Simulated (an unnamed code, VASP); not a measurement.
Ni: VASP beside the unnamed code

INCAR

```
ALGO = Normal
EDIFF = 1E-7
ENCUT = 520
GGA = CA
ISIF = 2
ISMEAR = 0
ISPIN = 2
LASPH = T
LCHARG = T
LELF = T
LMAXMIX = 4
LORBIT = 11
LREAL = F
LVHAR = T
LWAVE = F
MAGMOM = 0.8 0.8
NBANDS = 21
NELM = 150
PREC = Accurate
SIGMA = 0.05
```

File KPOINTS:

```
k-points
0
Gamma
  14 14 10
```

File POSCAR:

```
Ni
1.0
    0.0000000000      1.7123229066     -1.7123229066
    0.0000000000      1.7123229066      1.7123229066
    3.4246458132      0.0000000000      0.0000000000
Ni
2
Direct
    0.0000000000      0.0000000000      0.0000000000
    0.5000000000      0.5000000000      0.5000000000
```

Input for the unnamed code:

```yaml
crystal:
  lattice:
    - [0.0, 1.7123229066, -1.7123229066]
    - [0.0, 1.7123229066, 1.7123229066]
    - [3.4246458132, 0.0, 0.0]
  atoms:
    - { symbol: Ni, position: [0.0, 0.0, 0.0], spin: 0.8 }
    - { symbol: Ni, position: [0.5, 0.5, 0.5], spin: 0.8 }
basis:
  ecutwfc: 420
  ecutrho_ratio: 4
kpoints:
  mp_grid: { grid: [14, 14, 10] }
hamiltonian:
  xc: lda
scf:
  occupations: { method: gaussian, width: 0.05 }
  lower_state_search: "off"
output:
  forces: true
  stress: true
  eigenvalues: true
  populations: true
magnetization:
  spin_polarized: true
```

Alike in both runs: task single point; functional LDA; k mesh 14 × 14 × 10; occupations gaussian, width 0.05 eV; collinear spin.

|  | VASP | unnamed code |
| --- | --- | --- |
| version | VASP 6.6.1 | unnamed code |
| potentials or method | VASP PAW LDA potentials, release 64 (Ni) | scalar-relativistic, plane waves, PAW |
| plane-wave cutoff (eV) | 520 | 420 |
| valence electrons in the cell | 20 | 36 |

The unnamed code gave:

```
gap on the k mesh at the Fermi level (eV)                     : none
pressure (GPa)                                                : -0.4
traceless stress, the component that is largest in VASP (GPa) : 0.19
net moment per atom (μB)                                      : 0.59
size of the moment on the site where the two differ most (μB) : 0.61
```

Task: What did VASP give for the same quantities?

Result: gap on the k mesh at the Fermi level (eV): none; pressure (GPa): -0.6; traceless stress, the component that is largest in VASP (GPa): 0.17; net moment per atom (μB): 0.57; size of the moment on the site where the two differ most (μB): 0.57.

LDA's correlation is that of Perdew and Zunger in VASP and of Perdew and Wang (1992) in the unnamed code. Site moments also hang on the region over which each program counts them. A gap of «none» marks a metal or a gap that the smearing closes. VASP's potentials hold 20 valence electrons a cell and the unnamed code's 36, so a difference there can come from the potentials and not from the codes.

Run times:

- unnamed code: 11 s of wall time on 1 thread of an Intel Xeon 6975P-C (Granite Rapids), started by `dft run input.yaml --threads 1 --pin off --max-ram 2560MiB --backend cpu --events-out ev --progress --plain --runs-dir out`.

Each run was timed once on a host shared with other jobs, which can slow it. A time includes anything else that the run computed. The unnamed code was a development build. These times show the scale of the cost.
